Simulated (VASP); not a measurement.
Runs of VASP 6.6.1 on RaSe. The structure is that of space group Pm-3m (No. 221), or close to it. The cells are those of the table. 

```csv
cell,k mesh,gap on the mesh (eV),pressure (GPa)
"a = 4.014 Å, 2 atoms",6 × 6 × 6,1.52,0.0
"a = 4.408 Å, 2 atoms",4 × 4 × 4,1.03,-6.3
"a = 4.013 Å, 2 atoms",6 × 6 × 6,1.52,0.0
"a = 4.346 Å, 2 atoms",4 × 4 × 4,1.20,(a)
```

Alike in all rows: task single point; level PBEsol; potentials or basis VASP PAW PBE potentials, release 64 (Ra_sv, Se); no spin polarisation; cutoff (eV) 520; smearing gaussian 0.05 eV.

Q: Estimate the missing entries.

A: (a) -5.8.

Caveats: the PAW data sets were made with another functional, which shifts forces and pressure a little; spin-orbit coupling is left out, which moves the levels of the heavy elements; the cell stands under tension (at least some runs).

A k mesh can miss the band edges, and the runs leave out spin-orbit coupling on Ra, Se.

Time and hardware: 4 timed runs behind this (PBEsol single point; inputs of 2 atoms) took 15 to 18 s of wall time each, on one MPI rank of Intel Xeon Platinum 8488C (Sapphire Rapids). Launch command: `mpirun -np 1 vasp_std > vasp.out`. The hosts were shared, so the times are rough.
